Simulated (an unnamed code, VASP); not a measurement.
## TaAs: VASP beside the unnamed code

Contents of INCAR:

```
SYSTEM = TaAs
ALGO     = Normal         ! electronic algorithm
EDIFF    = 1E-6           ! SCF threshold, eV
ENCUT    = 500            ! plane-wave cutoff, eV
GGA      = PE             ! functional
GGA_COMPAT= .FALSE.      
ISIF     = 2              ! what is computed and relaxed
ISMEAR   = 0              ! smearing method
LASPH    = .TRUE.         ! aspherical terms in the spheres
LCHARG   = .TRUE.         ! write CHGCAR
LELF     = .TRUE.         ! ELF
LREAL    = .FALSE.        ! projectors in reciprocal space
LVHAR    = .TRUE.       
LWAVE    = .FALSE.        ! write WAVECAR
NBANDS   = 15             ! bands
NELM     = 120            ! most SCF steps
PREC     = Accurate       ! precision mode
SIGMA    = 0.05           ! smearing width, eV
```

File KPOINTS:

```
k-points
0
G
  12 12 12
  0 0 0
```

POSCAR

```
TaAs
1.0
    0.0000000000      2.6152041971      2.6152041971
    2.6152041971      0.0000000000      2.6152041971
    2.6152041971      2.6152041971      0.0000000000
Ta As
1 1
Direct
    0.5000000000      0.5000000000      0.5000000000
    0.0000000000      0.0000000000      0.0000000000
```

Input for the unnamed code:

```yaml
crystal:
  lattice:
    - [0.0, 2.6152041971, 2.6152041971]
    - [2.6152041971, 0.0, 2.6152041971]
    - [2.6152041971, 2.6152041971, 0.0]
  atoms:
    - { symbol: Ta, position: [0.5, 0.5, 0.5] }
    - { symbol: As, position: [0.0, 0.0, 0.0] }
basis:
  ecutwfc: 420
  ecutrho_ratio: 4
kpoints:
  mp_grid: { grid: [12, 12, 12] }
hamiltonian:
  xc: pbe
scf:
  occupations: { method: gaussian, width: 0.05 }
output:
  forces: true
  stress: true
  eigenvalues: true
```

Alike in both runs: task single point; functional PBE; k mesh 12 × 12 × 12; occupations gaussian, width 0.05 eV; no spin polarisation.

|  | VASP | unnamed code |
| --- | --- | --- |
| version | VASP 6.6.1 | unnamed code |
| potentials or method | VASP PAW PBE potentials, release 64 (Ta_pv, As) | scalar-relativistic, plane waves, PAW |
| plane-wave cutoff (eV) | 500 | 420 |
| valence electrons in the cell | 16 | 28 |

|  | VASP | unnamed code | unnamed code less VASP |
| --- | --- | --- | --- |
| gap on the k mesh at the Fermi level (eV) | none | none | - |
| pressure (GPa) | 3.7 | 3.3 | -0.47 |

A gap of «none» marks a metal or a gap that the smearing closes. With one functional, cell and mesh, what is left measures potentials, basis and numerics. VASP's potentials hold 16 valence electrons a cell and the unnamed code's 28, so a difference there can come from the potentials and not from the codes.

Spin-orbit coupling is off throughout.

How long it took:

|  | VASP | unnamed code |
| --- | --- | --- |
| wall time | not given | 1.9 s |
| run on | 1 core | 2 threads |
| processor | Intel Xeon 8259CL | Arm Neoverse V2 |
| launch command | `mpirun -np 1 vasp_std > vasp.out` | `dft run input.yaml --threads 2 --pin off --max-ram 2662MiB --backend cpu --events-out ev --progress --plain --runs-dir out` |

Each run was timed once on a host shared with other jobs, which can slow it. A time includes anything else that the run computed. The unnamed code was a development build.
